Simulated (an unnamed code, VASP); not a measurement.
**Two plane-wave programs on Rb**

INCAR

```
SYSTEM = Rb
  ALGO = Fast
  EDIFF = 1E-6
  ENCUT = 520
  GGA = PS
  ISIF = 2
  ISMEAR = 0
  LASPH = .True.
  LCHARG = .True.
  LELF = .True.
  LREAL = .False.
  LVHAR = .True.
  LWAVE = .False.
  NBANDS = 10
  NELM = 100
  PREC = Accurate
  SIGMA = 0.1
```

File KPOINTS:

```
k-points
0
Gamma
  10 10 10
  0 0 0
```

File POSCAR:

```
Rb
1.0
   -2.8929650236      2.8929650236      2.8929650236
    2.8929650236     -2.8929650236      2.8929650236
    2.8929650236      2.8929650236     -2.8929650236
Rb
1
Direct
    0.0000000000      0.0000000000      0.0000000000
```

Input for the unnamed code:

```yaml
crystal:
  lattice:
    - [-2.8929650236, 2.8929650236, 2.8929650236]
    - [2.8929650236, -2.8929650236, 2.8929650236]
    - [2.8929650236, 2.8929650236, -2.8929650236]
  atoms:
    - { symbol: Rb, position: [0.0, 0.0, 0.0] }
basis:
  ecutwfc: 420
kpoints:
  mp_grid: { grid: [10, 10, 10] }
hamiltonian:
  xc: pbesol
scf:
  occupations: { method: gaussian, width: 0.1 }
output:
  forces: true
  stress: true
  eigenvalues: true
  write_density: true
  write_potential: true
  elf: true
  volumetric_format: npy
```

Alike in both runs: task single point; functional PBEsol; k mesh 10 × 10 × 10; occupations gaussian, width 0.1 eV; no spin polarisation.

```csv
,VASP,unnamed code
version,VASP 6.6.1,unnamed code
potentials or method,"VASP PAW PBE potentials, release 64 (Rb_sv)","scalar-relativistic, plane waves, PAW"
plane-wave cutoff (eV),520,420
valence electrons in the cell,9,9
```

|  | VASP | unnamed code | unnamed code less VASP |
| --- | --- | --- | --- |
| gap on the k mesh at the Fermi level (eV) | none | none | - |
| pressure (GPa) | -0.3 | -0.3 | 0.00 |

VASP's potentials were made for PBE, not for PBEsol. A gap of «none» marks a metal or a gap that the smearing closes.

Cost of the runs:

- unnamed code: 2.8 s of wall time on 1 thread of an Arm Neoverse V2, started by `dft run input.yaml --threads 1 --pin off --max-ram 2560MiB --backend cpu --events-out ev --progress --plain --runs-dir out`.

Each time is that of a single run on a shared host, so it is rough. A run may also have computed things that aren't shown. The unnamed code was a development build. These times show the scale of the cost.
